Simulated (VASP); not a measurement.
Wanted: the native input for a VASP 6.6.1 run.

* Task: single point
* Functional: LDA
* Potentials or basis: VASP PAW LDA potentials, release 64 (K_sv, Co, F)
* Cutoff: 520 eV
* k mesh: 5 × 5 × 5
* Occupations: gaussian, width 0.05 eV
* Spin: collinear spin, ferromagnetic start
* Starting moments: [0.0, 3.0, 0.0, 0.0, 0.0] μB
* Hubbard terms: Co d U = 3.0 eV
* Dipole correction: no
* Further INCAR settings: ALGO = Normal; EDIFF = 1e-07; NBANDS = 32

The structure of KCoF3 lies in POSCAR:

```
KCoF3
1.0
    4.0709990000      0.0000000000      0.0000000000
    0.0000000000      4.0709990000      0.0000000000
    0.0000000000      0.0000000000      4.0709990000
K Co F
1 1 3
Direct
    0.0000000000      0.0000000000      0.0000000000
    0.5000000000      0.5000000000      0.5000000000
    0.0000000000      0.5000000000      0.5000000000
    0.5000000000      0.0000000000      0.5000000000
    0.5000000000      0.5000000000      0.0000000000
```

One way to write it, as run:

INCAR

```
ALGO = Normal
EDIFF = 1E-7
ENCUT = 520
ISIF = 2
ISMEAR = 0
ISPIN = 2
LASPH = T
LCHARG = F
LDAU = T
LDAUJ = 0 0 0
LDAUL = -1 2 -1
LDAUPRINT = 1
LDAUTYPE = 2
LDAUU = 0 3 0
LMAXMIX = 4
LORBIT = 11
LREAL = F
LWAVE = F
MAGMOM = 0 3 0 0 0
NBANDS = 32
NELM = 150
PREC = Accurate
SIGMA = 0.05
```

KPOINTS

```
k-points
0
Gamma
  5 5 5
```

Potentials or basis: VASP PAW LDA potentials, release 64 (K_sv, Co, F).

Launch:

```console
$ cat potpaw_LDA.64/K_sv/POTCAR potpaw_LDA.64/Co/POTCAR potpaw_LDA.64/F/POTCAR > POTCAR
$ mpirun -np 1 vasp_std > vasp.out
```

Results of the run:

- Pressure: -7.6 GPa
- Band gap on the k mesh: zero (filled and empty bands overlap)
- Net moment: 3.00 μB per cell
- Site moments: K -0.00; Co +2.75; F +0.08 μB
- Valence electrons inside the program's atomic spheres: K 7.54; Co 7.74; F 6.05

Caveat: the cell stands under tension; a cell with one magnetic atom can't hold antiferromagnetic order, which such compounds often take.

It took 63 s on 1 thread of Oxide Virtual Turin-like Processor (shared host), peak memory 0.14 GiB.
